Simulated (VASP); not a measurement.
# Zn (Fd-3m) in VASP: notebook, part 2 of 2

VASP 6.6.1. Earlier steps stand in the parts before.

## 3. Single point, r2SCAN (23.91 Å³/atom)

This run uses another cell than the first one, of 23.91 Å³/atom.

POSCAR reads:

```
Zn
1.0
    0.0000000000      2.8807995453      2.8807995453
    2.8807995453      0.0000000000      2.8807995453
    2.8807995453      2.8807995453      0.0000000000
Zn
2
Direct
    0.1250000000      0.1250000000      0.1250000000
    0.8750000000      0.8750000000      0.8750000000
```

INCAR.step1 reads:

```
SYSTEM = Zn
PREC = Accurate
ENCUT = 520
ISMEAR = -1
SIGMA = 0.1
LREAL = .False.
LASPH = .True.
NELM = 60
NBANDS = 19
GGA = PE
ALGO = Normal
EDIFF = 1E-4
LWAVE = .True.
LCHARG = .False.
```

INCAR.step2 reads:

```
SYSTEM = Zn
PREC = Accurate
ENCUT = 520
EDIFF = 1E-6
ISMEAR = -1
SIGMA = 0.1
LREAL = .False.
LASPH = .True.
NELM = 60
ALGO = Normal
ISIF = 2
LWAVE = .False.
LCHARG = .False.
METAGGA = R2SCAN
LMIXTAU = .True.
NBANDS = 19
ISTART = 1
```

KPOINTS reads:

```
Automatic mesh
0
Gamma
  11 11 11
  0 0 0
```

Potentials or basis: VASP PAW PBE potentials, release 64 (Zn).

Run with:

```sh
cat potpaw_PBE.64/Zn/POTCAR > POTCAR
cp INCAR.step1 INCAR
mpirun -np 1 vasp_std > vasp.out
cp INCAR.step2 INCAR
mpirun -np 1 vasp_std > vasp.out
```

OUTCAR:

```text
SYSTEM = Zn
   PREC = Accurate
   ENCUT = 520
   EDIFF = 1E-6
   ISMEAR = -1
   LREAL = .False.
   LASPH = .True.
   NELM = 60
   ISIF = 2
   METAGGA = R2SCAN
   ISTART = 1

 ion  position               nearest neighbor table
   1  0.125  0.125  0.125-   2 2.49   2 2.49   2 2.49   2 2.49
   2  0.875  0.875  0.875-   1 2.49   1 2.49   1 2.49   1 2.49

  LATTYP: Found a face centered cubic cell.
 ALAT       =     5.7615990906

  Lattice vectors:

 A1 = (   0.0000000000,   2.8807995453,   2.8807995453)
 A2 = (   2.8807995453,   0.0000000000,   2.8807995453)
 A3 = (   2.8807995453,   2.8807995453,   0.0000000000)

Analysis of symmetry for initial positions (statically):
=====================================================================
 Subroutine PRICEL returns:
 Original cell was already a primitive cell.

 Routine SETGRP: Setting up the symmetry group for a
 face centered cubic supercell.

 Subroutine GETGRP returns: Found 48 space group operations
 (whereof 12 operations were pure point group operations)
 out of a pool of 48 trial point group operations.

The static configuration has the point symmetry D_3d.
 The point group associated with its full space group is O_h .

Analysis of symmetry for dynamics (positions and initial velocities):
=====================================================================
 Subroutine PRICEL returns:
 Original cell was already a primitive cell.

 Routine SETGRP: Setting up the symmetry group for a
 face centered cubic supercell.

 Subroutine GETGRP returns: Found 48 space group operations
 (whereof 12 operations were pure point group operations)
 out of a pool of 48 trial point group operations.

The dynamic configuration has the point symmetry D_3d.
[... 105 lines left out ...]
   NFREE  =      0    steps in history (QN), initial steepest desc. (CG)
   ISIF   =      2    stress and relaxation
   ISYM   =      2    0-nonsym 1-usesym 2-fastsym
   POTIM  = 0.5000    time-step for ionic-motion
   TEBEG  =    0.0;   TEEND  =   0.0 temperature during run
   PSTRESS=    0.0 pullay stress
   NELECT =      24.0000    total number of electrons
   NUPDOWN=      -1.0000    fix difference up-down
   EMIN   =  10.00;   EMAX   =-10.00  energy-range for DOS
   EFERMI =   0.00;   METHOD = LEGACY
   ISMEAR =    -1;   SIGMA  =   0.10  broadening in eV -4-tet -1-fermi 0-gaus
   EFERMI_NEDOS =   21; number of points for ismear=-14 and -15
   IALGO  =     38    algorithm
   IMIX   =      4    mixing-type and parameters
     AMIX     =   0.40;   BMIX     =  1.00
     AMIX_MAG =   1.60;   BMIX_MAG =  1.00
  volume/ion in A,a.u.               =      23.91       161.34
  Fermi-wavevector in a.u.,A,eV,Ry     =   1.301035  2.458599 23.030462  1.692691
  Thomas-Fermi vector in A             =   2.432195
   LORBIT       =      0    0 simple, 1 ext, 2 COOP (PROOUT), +10 PAW based schemes
   METAGGA = R2SCAN    functional components
   LHFCALC =     F    Hartree Fock is set to
   AEXX    =    0.0000 exact exchange contribution
   IVDW    =     0    specifies the selected vdW correction
   LEPSILON=     F    determine dielectric tensor
   LRPA    =     F    only Hartree local field effects (RPA)
 non-spin polarized calculation
  energy-cutoff  :      520.00
  volume of cell :       47.82
 maximum number of plane-waves:      1305
   NGX = 15   NGY = 15   NGZ = 15

 number of electron      23.9999964 magnetization

 Free energy of the ion-electron system (eV)
  ---------------------------------------------------
  ext. energy  EPLUGINS =         0.00000000
  ---------------------------------------------------
  free energy    TOTEN  =       -16.67949715 eV

  energy without entropy =      -16.65165434  energy(sigma->0) =      -16.66557575

 E-fermi :   0.2782     XC(G=0):  -9.7701

 val. band max:        0.2347242285   @ k =  -0.3636   0.4545   0.1818
 cond. band min:       0.3489840264   @ k =  -0.4545   0.2727   0.0000
 fundamental gap:      0.1142597979
 Fermi energy:         0.2782415843

 k-point     1 :       0.0000    0.0000    0.0000
  band No.  band energies     occupation
      1      -7.7247      2.00000
      2      -7.6394      2.00000
      3      -7.6394      2.00000
      4      -7.6393      2.00000
      5      -7.5940      2.00000
      6      -7.5940      2.00000
[... 505 lines left out ...]
      6      -7.3147      2.00000
[... 11 lines left out ...]
     18       9.6647      0.00000
     19      10.8405      0.00000

 [... further k-points ...]
[... 5 lines left out ...]
  --------------------------------------------------------------------------------------
  -------------------------------------------------------------------------------------
  Total       -0.3038317     -0.3038317     -0.3038317     -0.0000000      0.0000000      0.0000000
  in kB      -10.1806260    -10.1806260    -10.1806260     -0.0000000      0.0000000      0.0000000
  external PRESSURE =     -10.1806260 kB  Pullay stress =       0.0000000 kB

 VOLUME and BASIS-vectors are now :
 -----------------------------------------------------------------------------
  energy-cutoff  :      520.00
  volume of cell :       47.82
      direct lattice vectors                 reciprocal lattice vectors
     0.000000000  2.880799545  2.880799545    -0.173562927  0.173562927  0.173562927
     2.880799545  0.000000000  2.880799545     0.173562927 -0.173562927  0.173562927
     2.880799545  2.880799545  0.000000000     0.173562927  0.173562927 -0.173562927

 POSITION                                       TOTAL-FORCE (eV/Angst)
 -----------------------------------------------------------------------------------
      0.72020      0.72020      0.72020        -0.000000      0.000000     -0.000000
      5.04140      5.04140      5.04140         0.000000     -0.000000      0.000000
 -----------------------------------------------------------------------------------
    total drift:                               -0.000000      0.000000      0.000000

  FREE ENERGIE OF THE ION-ELECTRON SYSTEM (eV)
  ---------------------------------------------------
  free  energy   TOTEN  =       -16.6794971517 eV

  energy  without entropy=      -16.6516543406  energy(sigma->0) =      -16.66557575
```

OUTCAR.step1:

```text
SYSTEM = Zn
   PREC = Accurate
   ENCUT = 520
   ISMEAR = -1
   LREAL = .False.
   LASPH = .True.
[... 750 lines left out ...]
      0.72020      0.72020      0.72020        -0.000000     -0.000000     -0.000000
      5.04140      5.04140      5.04140         0.000000      0.000000      0.000000
 -----------------------------------------------------------------------------------
    total drift:                               -0.000000      0.000000      0.000000

  FREE ENERGIE OF THE ION-ELECTRON SYSTEM (eV)
  ---------------------------------------------------
  free  energy   TOTEN  =        -1.2899342957 eV

  energy  without entropy=       -1.2608921600  energy(sigma->0) =       -1.27541323
```

OSZICAR.step1:

```text
N       E                     dE             d eps       ncg     rms          rms(c)
DAV:   1     0.116487658052E+03    0.11649E+03   -0.12122E+04  2128   0.171E+03
DAV:   2     0.475087621954E+01   -0.11174E+03   -0.10879E+03  2137   0.288E+02
DAV:   3    -0.135438077549E+01   -0.61053E+01   -0.60865E+01  2362   0.740E+01
DAV:   4    -0.140241004807E+01   -0.48029E-01   -0.48018E-01  2339   0.724E+00
DAV:   5    -0.140249180481E+01   -0.81757E-04   -0.81756E-04  2311   0.260E-01    0.239E+00
DAV:   6    -0.129527354604E+01    0.10722E+00   -0.49318E-01  2539   0.127E+01    0.179E+00
DAV:   7    -0.129152290771E+01    0.37506E-02   -0.17801E-02  2299   0.192E+00    0.894E-01
DAV:   8    -0.128988126177E+01    0.16416E-02   -0.28040E-03  2327   0.441E-01    0.435E-02
DAV:   9    -0.128993429573E+01   -0.53034E-04   -0.16699E-04  2040   0.113E-01
   1 F= -.12899343E+01 E0= -.12754132E+01  d E =-.290421E-01
```

Run time: 2.5 min. Hardware: 1 thread of Intel Xeon 8481C, shared host; peak memory 0.19 GiB.

Results:

```yaml
Free_energy: -16.6795 eV
Pressure: -1.0 GPa
Band_gap_on_the_k_mesh: zero (bands 12 and 13 overlap by 6.23 eV)
```

Caveat: the PAW data sets were made with another functional, which shifts forces and pressure a little.

## 4. Single point, r2SCAN (24.83 Å³/atom)

This run uses another cell than the first one, of 24.83 Å³/atom.

POSCAR reads:

```
Zn
1.0
    0.0000000000      2.9172692339      2.9172692339
    2.9172692339      0.0000000000      2.9172692339
    2.9172692339      2.9172692339      0.0000000000
Zn
2
Direct
    0.1250000000      0.1250000000      0.1250000000
    0.8750000000      0.8750000000      0.8750000000
```

INCAR.step1 reads:

```
SYSTEM = Zn
PREC     = Accurate       ! precision mode
ENCUT    = 520            ! plane-wave cutoff, eV
ISMEAR   = -1             ! smearing method
SIGMA    = 0.1            ! smearing width, eV
LREAL    = .FALSE.        ! projectors in reciprocal space
LASPH    = .TRUE.         ! aspherical terms in the spheres
NELM     = 100            ! most SCF steps
NBANDS   = 19             ! bands
GGA      = PE             ! functional
ALGO     = Normal         ! electronic algorithm
EDIFF    = 1E-4           ! SCF threshold, eV
LWAVE    = .TRUE.         ! write WAVECAR
LCHARG   = .FALSE.        ! write CHGCAR
```

INCAR.step2 reads:

```
SYSTEM = Zn
PREC     = Accurate       ! precision mode
ENCUT    = 520            ! plane-wave cutoff, eV
EDIFF    = 1E-6           ! SCF threshold, eV
ISMEAR   = -1             ! smearing method
SIGMA    = 0.1            ! smearing width, eV
LREAL    = .FALSE.        ! projectors in reciprocal space
LASPH    = .TRUE.         ! aspherical terms in the spheres
NELM     = 100            ! most SCF steps
ALGO     = Normal         ! electronic algorithm
ISIF     = 2              ! what is computed and relaxed
LWAVE    = .FALSE.        ! write WAVECAR
LCHARG   = .FALSE.        ! write CHGCAR
METAGGA  = R2SCAN         ! meta-GGA
LMIXTAU  = .TRUE.       
NBANDS   = 19             ! bands
ISTART   = 1
```

KPOINTS reads:

```
regular mesh
0
G
  11 11 11
  0 0 0
```

Run with:

```sh
cat potpaw_PBE.64/Zn/POTCAR > POTCAR
cp INCAR.step1 INCAR
mpirun -np 1 vasp_std > vasp.out
cp INCAR.step2 INCAR
mpirun -np 1 vasp_std > vasp.out
```

It took 1.8 min on 1 thread of Intel Xeon 8481C, shared host; peak memory 0.2 GiB.

It converged, with:

| Property | Result |
| --- | --- |
| Free energy | -16.6628 eV |
| Pressure | -2.0 GPa |
| Band gap on the k mesh | zero (bands 12 and 13 overlap by 5.99 eV) |

Levels at points of the mesh, in eV from the Fermi level:
```
           k point  band 8  band 9  band 10  band 11  band 12  band 13  band 14  band 15  band 16  band 17
(0.00, 0.00, 0.00)   -7.25   -7.25    -7.06    -7.06     5.32     5.32     5.32     6.88     6.88     6.88
```

Caveat: the PAW data sets were made with another functional, which shifts forces and pressure a little.

## 5. Single point, r2SCAN (25.75 Å³/atom)

This run uses another cell than the first one, of 25.75 Å³/atom.

POSCAR reads:

```
Zn
1.0
    0.0000000000      2.9528491946      2.9528491946
    2.9528491946      0.0000000000      2.9528491946
    2.9528491946      2.9528491946      0.0000000000
Zn
2
Direct
    0.1250000000      0.1250000000      0.1250000000
    0.8750000000      0.8750000000      0.8750000000
```

INCAR.step1 reads:

```
SYSTEM = Zn
ALGO = Normal
EDIFF = 1E-4
ENCUT = 520
GGA = PE
ISMEAR = -1
LASPH = .TRUE.
LCHARG = .FALSE.
LREAL = .FALSE.
LWAVE = .TRUE.
NBANDS = 19
NELM = 80
PREC = Accurate
SIGMA = 0.1
```

INCAR.step2 reads:

```
SYSTEM = Zn
ALGO = Normal
EDIFF = 1E-6
ENCUT = 520
ISIF = 2
ISMEAR = -1
ISTART = 1
LASPH = .TRUE.
LCHARG = .TRUE.
LELF = .TRUE.
LMIXTAU = .TRUE.
LREAL = .FALSE.
LVHAR = .TRUE.
LWAVE = .FALSE.
METAGGA = R2SCAN
NBANDS = 19
NELM = 80
PREC = Accurate
SIGMA = 0.1
```

KPOINTS reads:

```
k-points
0
G
  11 11 11
  0 0 0
```

Run with:

```sh
cat potpaw_PBE.64/Zn/POTCAR > POTCAR
cp INCAR.step1 INCAR
mpirun -np 1 vasp_std > vasp.out
cp INCAR.step2 INCAR
mpirun -np 1 vasp_std > vasp.out
```

Wall time 1.7 min (1 thread of Intel Xeon 8481C, shared host); peak memory 0.2 GiB.

It converged, with:

| Quantity | Value |
| --- | --- |
| Free energy | -16.6346 eV |
| Pressure | -2.8 GPa |
| Band gap on the k mesh | zero (bands 12 and 13 overlap by 5.76 eV) |

Levels at points of the mesh, in eV from the Fermi level:
| k point | band 10 | band 11 | band 12 | band 13 | band 14 | band 15 |
| --- | --- | --- | --- | --- | --- | --- |
| (0.00, 0.00, 0.00) | -7.06 | -7.06 | 5.15 | 5.15 | 5.15 | 6.72 |

Caveat: the PAW data sets were made with another functional, which shifts forces and pressure a little.

## 6. The runs side by side

```csv
cell,gap on the mesh (eV),pressure (GPa)
"a = 4.021 Å, angles 60.0°, 2 atoms",none,0.2
"a = 4.074 Å, angles 60.0°, 2 atoms",none,-1.0
"a = 4.126 Å, angles 60.0°, 2 atoms",none,-2.0
"a = 4.176 Å, angles 60.0°, 2 atoms",none,-2.8
```

Alike in all rows: task single point; level r2SCAN; potentials or basis VASP PAW PBE potentials, release 64 (Zn); no spin polarisation; k mesh 11 × 11 × 11; cutoff (eV) 520; smearing fermi-dirac 0.1 eV.

Caveats: the PAW data sets were made with another functional, which shifts forces and pressure a little.

Absolute energies hang on the potentials; compare differences alone.

The gap in the log of VASP goes by the Fermi energy; the results here count the filled bands.